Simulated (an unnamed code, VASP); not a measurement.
**One calculation of Ga3As2N, two programs**

```
Ga As N
1.0
     3.40164    0.00000    0.00000
    -1.70082    2.94591    0.00000
     0.00000    0.00000    9.69324
Ga As N
3 2 1
Direct
  0.33333 0.66667 0.62114
  0.66667 0.33333 0.37886
  0.00000 0.00000 0.00000
  0.66667 0.33333 0.82147
  0.33333 0.66667 0.17853
  0.00000 0.00000 0.50000
```

Alike in both runs: functional PBE; k mesh 6 × 6 × 2; occupations gaussian, width 0.1 eV; no spin polarisation.

The unnamed code relaxed the structure, and its values are those at the end. VASP's run is a single point on that final structure, the one shown.

```csv
,VASP,unnamed code
version,VASP 6.6.1,unnamed code
potentials or method,"VASP PAW PBE potentials, release 64 (Ga_d, As, N)","scalar-relativistic, plane waves, PAW"
plane-wave cutoff (eV),520,420
valence electrons in the cell,54,74
```

```tsv
	VASP	unnamed code	unnamed code less VASP
gap on the k mesh at the Fermi level (eV)	none	none	-
pressure (GPa)	0.2	0.0	-0.22
rms of the force components (eV/Å)	0.005	0.001	-0.0041
```

A gap of «none» marks a metal or a gap that the smearing closes. With one functional, cell and mesh, what is left measures potentials, basis and numerics. VASP's potentials hold 54 valence electrons a cell and the unnamed code's 74, so a difference there can come from the potentials and not from the codes.

Time and hardware:

|  | unnamed code | VASP |
| --- | --- | --- |
| wall time | 50 s | not given |
| run on | 1 thread | 1 core |
| processor | Arm Neoverse V2 | Intel Xeon 8259CL |
| launch command | `dft run input.yaml --threads 1 --pin off --max-ram 2560MiB --backend cpu --events-out ev --progress --plain --runs-dir out` | `mpirun -np 1 vasp_std > vasp.out` |

Each run was timed once on a shared host, so it is rough. The unnamed code's time covers its whole relaxation, of 9 steps. The unnamed code was a development build. These times show the scale of the cost.
